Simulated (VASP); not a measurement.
Input of a VASP 6.6.1 run:

Contents of INCAR:

```
SYSTEM = Zr18H2SO36
ALGO = Normal
EDIFF = 1E-6
ENCUT = 520
GGA = RP
GGA_COMPAT = .FALSE.
ISIF = 2
ISMEAR = 0
LASPH = .TRUE.
LCHARG = .FALSE.
LREAL = Auto
LWAVE = .FALSE.
NBANDS = 254
NELM = 120
NELMDL = -8
PREC = Accurate
SIGMA = 0.03
```

Contents of KPOINTS:

```
k-points
0
G
  1 1 1
  0 0 0
```

Contents of POSCAR:

```
Zr18H2SO36
1.0
   10.7975210000      0.0000000000      0.0000000000
    5.3987600000      9.3509270000      0.0000000000
    0.0000000000      0.0000000000     19.9080690000
Zr O S H
18 36 1 2
Direct
    0.8888890000      0.2222220000      0.1624810000
    0.2222220000      0.2222220000      0.1624810000
    0.5555560000      0.2222220000      0.1624810000
    0.8888890000      0.5555560000      0.1624810000
    0.2222220000      0.5555560000      0.1624810000
    0.5555560000      0.5555560000      0.1624810000
    0.8888890000      0.8888890000      0.1624810000
    0.2222220000      0.8888890000      0.1624810000
    0.5555560000      0.8888890000      0.1624810000
    0.0006457500     -0.0009444400      0.3051893000
    0.3332536700     -0.0000034600      0.3052548200
    0.6668489100     -0.0008316600      0.3051664500
    0.0001226800      0.3342270300      0.3052327300
    0.3324405600      0.3341953500      0.3052023400
    0.6679537400      0.3313851900      0.3078776200
   -0.0001755100      0.6669414700      0.3048503000
    0.3331132700      0.6663451700      0.3052727100
    0.6669905200      0.6665623100      0.3052534400
    0.1113385400      0.4439085600      0.3452784100
    0.4360038700      0.4478248400      0.3448086800
    0.7826774200      0.4474891900      0.3447973100
    0.1112489900      0.7782848800      0.3452975000
    0.4444657400      0.7778024200      0.3450269900
    0.7770616900      0.7783001600      0.3452881700
    0.1108271300      0.1110540600      0.3454014500
    0.4448024700      0.1110915000      0.3454105100
    0.7807434700      0.1053688300      0.3447187900
    0.0000000000      0.0000000000      0.1993840000
    0.3333330000      0.0000000000      0.1993840000
    0.6666670000      0.0000000000      0.1993840000
    0.0000000000      0.3333330000      0.1993840000
    0.3333330000      0.3333330000      0.1993840000
    0.6666670000      0.3333330000      0.1993840000
    0.0000000000      0.6666670000      0.1993840000
    0.3333330000      0.6666670000      0.1993840000
    0.6666670000      0.6666670000      0.1993840000
    0.8872445500      0.2230596700      0.2688707700
    0.2225016300      0.2216423800      0.2678439000
    0.5563755100      0.2231173700      0.2689076000
    0.8898081700      0.5567161300      0.2673894800
    0.2200212700      0.5567625200      0.2673477900
    0.5566069600      0.5534186900      0.2691935600
    0.8896724000      0.8872919500      0.2675410900
    0.2223269400      0.8890659800      0.2678322600
    0.5552757600      0.8890849700      0.2678208100
    0.7777780000      0.7777780000      0.1255770000
    0.1111110000      0.7777780000      0.1255770000
    0.4444440000      0.7777780000      0.1255770000
    0.7777780000      0.1111110000      0.1255770000
    0.1111110000      0.1111110000      0.1255770000
    0.4444440000      0.1111110000      0.1255770000
    0.7777780000      0.4444440000      0.1255770000
    0.1111110000      0.4444440000      0.1255770000
    0.4444440000      0.4444440000      0.1255770000
    0.6510449000      0.3607740800      0.4539554200
    0.6066455600      0.2673052800      0.4698738200
    0.7878983300      0.2656988900      0.4710442000
```

Potentials or basis: VASP PAW PBE potentials, release 64 (Zr_sv, O, S, H).

Command:

```sh
$ cat potpaw_PBE.64/Zr_sv/POTCAR potpaw_PBE.64/O/POTCAR potpaw_PBE.64/S/POTCAR potpaw_PBE.64/H/POTCAR > POTCAR
$ mpirun -np 1 vasp_gam > vasp.out
```

**Question.** What does it give for the largest force?

**Answer.** 0.805 eV/Å.

**Question.** Predict the band gap on the k mesh.

**Answer.** 3.84 eV.

Forces on the atoms (eV/Å):
```
Zr  -0.214  0.133  0.165
Zr  -0.001 -0.013  0.010
Zr   0.215  0.136  0.175
Zr   0.049  0.021 -0.064
Zr  -0.048  0.024 -0.069
Zr  -0.003 -0.259  0.224
Zr   0.002 -0.053 -0.049
Zr   0.013  0.007 -0.006
Zr  -0.015  0.008 -0.013
Zr   0.009 -0.011  0.232
Zr   0.000  0.003  0.244
Zr  -0.007 -0.009  0.235
Zr   0.024 -0.011  0.228
Zr  -0.020 -0.010  0.233
Zr  -0.009  0.019  0.136
Zr   0.000  0.002  0.251
Zr  -0.011  0.022  0.232
Zr   0.011  0.019  0.235
O   -0.002  0.000  0.248
O   -0.002  0.009  0.203
O    0.000  0.004  0.205
O   -0.001 -0.004  0.255
O    0.002 -0.002  0.248
O   -0.002 -0.003  0.251
O    0.008  0.002  0.249
O   -0.004 -0.002  0.244
O   -0.002 -0.019  0.212
O    0.005  0.071  0.249
O    0.004 -0.015  0.188
O   -0.012  0.074  0.245
O   -0.059 -0.027  0.246
O    0.063 -0.033  0.243
O    0.002 -0.013  0.179
O   -0.009  0.028  0.008
O    0.093 -0.048  0.266
O   -0.093 -0.041  0.268
O   -0.001  0.000  0.032
O    0.000  0.000  0.033
O    0.004  0.000  0.030
O   -0.001  0.000  0.035
O    0.002  0.002  0.035
O    0.001 -0.013  0.028
O   -0.008  0.003  0.029
O    0.005 -0.001  0.030
O   -0.004  0.002  0.036
O   -0.022  0.015 -0.776
O    0.018  0.012 -0.775
O    0.003  0.003 -0.784
O   -0.005 -0.028 -0.801
O    0.010 -0.005 -0.781
O   -0.006 -0.009 -0.784
O    0.016  0.016 -0.804
O   -0.003 -0.019 -0.777
O   -0.013  0.013 -0.805
S    0.027 -0.143  0.354
H    0.057  0.062  0.020
H   -0.072  0.081  0.019
```

Caveat: the k points lie up to 0.67 Å⁻¹ apart; there is no dipole correction, which matters where the two faces differ; the PAW data sets were made with another functional, which shifts forces and pressure a little.

The RPBE single point behind this (57 atoms in its input) took 38 min (wall time) on one MPI rank of Intel Xeon 8259CL. The host was shared with other jobs.
